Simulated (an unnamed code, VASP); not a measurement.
## Two plane-wave programs on AlNi3

```
CELL_PARAMETERS angstrom
3.51909 0.00000 0.00000
0.00000 3.51909 0.00000
0.00000 0.00000 3.51909
ATOMIC_POSITIONS crystal
Al 0.00000 0.00000 0.00000
Ni 0.00000 0.50000 0.50000
Ni 0.50000 0.00000 0.50000
Ni 0.50000 0.50000 0.00000
```

Alike in both runs: task single point; functional PBEsol; k mesh 14 × 14 × 14; occupations gaussian, width 0.15 eV; collinear spin.

|  | VASP | unnamed code |
| --- | --- | --- |
| version | VASP 6.6.1 | unnamed code |
| potentials or method | VASP PAW PBE potentials, release 64 (Al, Ni) | scalar-relativistic, plane waves, PAW |
| plane-wave cutoff (eV) | 520 | 420 |
| valence electrons in the cell | 33 | 57 |

The unnamed code gave:

```
gap on the k mesh at the Fermi level (eV)                     : none
pressure (GPa)                                                : 0.0
net moment per atom (μB)                                      : 0.15
size of the moment on the site where the two differ most (μB) : 0.22
```

What did VASP give for the same quantities?

gap on the k mesh at the Fermi level (eV): none; pressure (GPa): 0.1; net moment per atom (μB): 0.14; size of the moment on the site where the two differ most (μB): 0.20.

VASP's potentials were made for PBE, not for PBEsol. Site moments also hang on the region over which each program counts them. A gap of «none» marks a metal or a gap that the smearing closes. VASP's potentials hold 33 valence electrons a cell and the unnamed code's 57, so a difference there can come from the potentials and not from the codes.

Time and hardware:

|  | VASP | unnamed code |
| --- | --- | --- |
| wall time | not given | 9.3 s |
| run on | 1 core | 2 threads |
| processor | AMD EPYC 7R13 (Zen 3) | Intel Xeon 6975P-C (Granite Rapids) |
| launch command | `mpirun -np 1 vasp_std > vasp.out` | `dft run input.yaml --threads 2 --pin off --max-ram 5120MiB --backend cpu --events-out ev --progress --plain --runs-dir out` |

Each time is that of a single run on a host shared with other jobs, which can slow it. A run may also have computed things that aren't shown. The unnamed code was a development build.
